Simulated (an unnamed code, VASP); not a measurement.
**MgO: VASP beside the unnamed code**

```
CELL_PARAMETERS angstrom
0.01508 2.10139 2.08630
2.10139 0.01508 2.08630
2.11647 2.11647 0.00000
ATOMIC_POSITIONS crystal
Mg 0.00000 0.00000 0.00000
O 0.50000 0.50000 0.50000
```

Alike in both runs: task single point; functional HSE06; k mesh 6 × 6 × 6; no spin polarisation.

|  | VASP | unnamed code |
| --- | --- | --- |
| version | VASP 6.6.1 | unnamed code |
| potentials or method | VASP PAW PBE potentials, release 64 (Mg, O) | scalar-relativistic, plane waves, PAW |
| plane-wave cutoff (eV) | 520 | 420 |
| occupations | gaussian, width 0.01 eV | fixed |
| valence electrons in the cell | 8 | 16 |

|  | VASP | unnamed code | unnamed code less VASP |
| --- | --- | --- | --- |
| gap on the k mesh at the Fermi level (eV) | 6.52 | 6.57 | +0.049 |
| least direct gap on the mesh (eV) | 6.52 | 6.57 | +0.049 |

VASP's potentials hold 8 valence electrons a cell and the unnamed code's 16, so a difference there can come from the potentials and not from the codes.

The k mesh is coarse, so the values compare programs but aren't converged.

Cost of the runs:

- unnamed code: 7.6 s of wall time on 4 threads of an Arm Neoverse V1, started by `dft run input.yaml --threads 4 --pin off --max-ram 10240MiB --backend cpu --events-out ev --progress --plain --runs-dir out`.

Each time is that of a single run on a host shared with other jobs, which can slow it. A run may also have computed things that aren't shown. The unnamed code was a development build. These times show the scale of the cost.
